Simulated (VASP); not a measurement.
A run of VASP 6.6.1 is set up as follows.

INCAR

```
PREC = Accurate
ENCUT = 600
EDIFF = 1E-6
ISMEAR = 0
SIGMA = 0.1
LREAL = False
LASPH = True
NELM = 200
ALGO = Normal
ISIF = 2
LWAVE = False
LCHARG = False
ISPIN = 2
MAGMOM = 2 0
LORBIT = 11
LMAXMIX = 4
GGA = PE
NBANDS = 20
GGA_COMPAT = False
```

Contents of KPOINTS:

```
regular mesh
0
Gamma
  6 6 6
```

File POSCAR:

```
VN
1.0
    0.0000000000      2.0624650000      2.0624650000
    2.0624650000      0.0000000000      2.0624650000
    2.0624650000      2.0624650000      0.0000000000
V N
1 1
Direct
    0.0000000000      0.0000000000      0.0000000000
    0.5000000000      0.5000000000      0.5000000000
```

Potentials or basis: VASP PAW PBE potentials, release 64 (V_sv, N).

The run is started by

```console
$ cat potpaw_PBE.64/V_sv/POTCAR potpaw_PBE.64/N/POTCAR > POTCAR
$ mpirun -np 1 vasp_std > vasp.out
```

Question: What does it give for the pressure?

Answer: -0.3 GPa.

Question: What does it give for the site moments?

Answer: V +0.33; N -0.01 μB.

Question: What does it give for the net moment?

Answer: 0.33 μB per cell.

Caveat: the k points lie up to 0.44 Å⁻¹ apart; a moment this small can come from the mesh or the smearing.

Run time: the PBE single point behind this (2 atoms in its input) took 18 s on one MPI rank of Intel Xeon 8259CL. The host was shared with other jobs, which can slow a run.
